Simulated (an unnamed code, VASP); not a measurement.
## One calculation of GaIr, two programs

```
Ga Ir
1.0
     3.00400    0.00000    0.00000
     0.00000    3.00400    0.00000
     0.00000    0.00000    3.00400
Ga Ir
1 1
Direct
  0.00000 0.00000 0.00000
  0.50000 0.50000 0.50000
```

Alike in both runs: task relaxation of cell and atoms; functional PBEsol; k mesh 11 × 11 × 11; no spin polarisation.

|  | VASP | unnamed code |
| --- | --- | --- |
| version | VASP 6.6.1 | unnamed code |
| potentials or method | VASP PAW PBE potentials, release 64 (Ga_d, Ir), cutoff 500 eV | plane waves, PAW |
| occupations | fermi-dirac, width 0.1 eV | fermi-dirac |
| valence electrons in the cell | 22 | 30 |

|  | VASP | unnamed code | unnamed code less VASP |
| --- | --- | --- | --- |
| relaxed volume (Å³/atom) | 13.80 | 13.77 | -0.032 |
| relaxed length of the cell vector where the two differ most in proportion (Å) | 3.022 | 3.020 | -0.0023 |

VASP's potentials were made for PBE, not for PBEsol. VASP's potentials hold 22 valence electrons a cell and the unnamed code's 30, so a difference there can come from the potentials and not from the codes.

Neither program's run includes spin-orbit coupling.
